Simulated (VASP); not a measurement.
## Br: single point with PBEsol

Crystal: Br.

```
Br
1.0
    -1.49467    1.49467    3.75639
     1.49467   -1.49467    3.75639
     1.49467    1.49467   -3.75639
Br
1
Direct
  0.00000 0.00000 0.00000
```

This cell differs from its parent crystal: strain +0.050 along x and y, +0.050 along z.

```json
{
  "Program": "VASP 6.6.1",
  "Task": "single point",
  "Functional": "PBEsol",
  "Potentials or basis": "VASP PAW PBE potentials, release 64 (Br)",
  "Cutoff": "500 eV",
  "k mesh": "24 × 24 × 24",
  "Occupations": "gaussian, width 0.15 eV",
  "Spin": "no spin polarisation"
}
```

```json
{
  "Pressure": "-4.5 GPa",
  "Band gap on the k mesh": "zero (an odd number of electrons rules out a gap without spin polarisation)"
}
```

Stress tensor (GPa, compression positive):
```
-6.67  0.00  0.00
 0.00 -6.67  0.00
 0.00  0.00 -0.14
```

Levels at points of the mesh, in eV from the Fermi level:
```tsv
k point	band 2	band 3	band 4	band 5	band 6	band 7
(0.00, 0.00, 0.00)	-1.74	0.78	0.78	5.56	10.00	10.07
(0.50, 0.00, 0.00)	-4.73	-1.39	1.46	6.83	11.66	12.18
(0.50, 0.50, 0.00)	-3.64	-3.41	-0.40	6.09	8.70	12.51
(0.50, 0.50, 0.50)	-3.44	0.66	0.66	8.91	9.59	10.89
```

It took 3.2 min on 1 thread of Intel(R) Xeon(R) Processor (Emerald Rapids), on a shared host, peak memory 0.43 GiB.

Caveat: the cell differs from its parent crystal (strain +0.050 along x and y, +0.050 along z); the stress differs along the axes, from -7 to -0 GPa; the PAW data sets were made with another functional, which shifts forces and pressure a little; an odd number of electrons without spin polarisation forces a metal; a magnetic or distorted state may lie lower.
